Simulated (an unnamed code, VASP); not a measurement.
**One calculation of SnO2, two programs**

```xyz
6
Lattice="4.8275 0.0000 0.0000 0.0000 4.8275 0.0000 0.0000 0.0000 3.2380" Properties=species:S:1:pos:R:3 pbc="T T T"
Sn    2.4137    2.4137    1.6190
Sn    0.0000    0.0000    0.0000
O     0.9336    3.8938    1.6190
O     3.8938    0.9336    1.6190
O     1.4801    1.4801    0.0000
O     3.3474    3.3474    0.0000
```

Alike in both runs: functional PBE; k mesh 6 × 6 × 9; no spin polarisation.

The unnamed code relaxed the structure, and its values are those at the end. VASP's run is a single point on that final structure, the one shown.

```csv
,VASP,unnamed code
version,VASP 6.6.1,unnamed code
potentials or method,"VASP PAW PBE potentials, release 64 (Sn_d, O)",plane-wave PAW DFT
plane-wave cutoff (eV),600,420
occupations,"gaussian, width 0.01 eV",fixed
valence electrons in the cell,52,52
```

The unnamed code gave:

```
pressure (GPa)                     : 0.0
rms of the force components (eV/Å) : 0.000
```

Problem. What did VASP give for the same quantities?

Solution. Pressure (GPa): 0.5; rms of the force components (eV/Å): 0.009.

Time and hardware:

- unnamed code: 16 s of wall time on 8 threads of an Intel Xeon at 2.5 GHz (Skylake/Cascade Lake), started by `dft run input.yaml --threads 8 --pin off --max-ram 19783MiB --backend cpu --events-out ev --progress --plain --runs-dir out`.

Each run was timed once on a host shared with other jobs, which can slow it. The unnamed code's time covers its whole relaxation, of 8 steps. The unnamed code was a development build. These times show the scale of the cost.
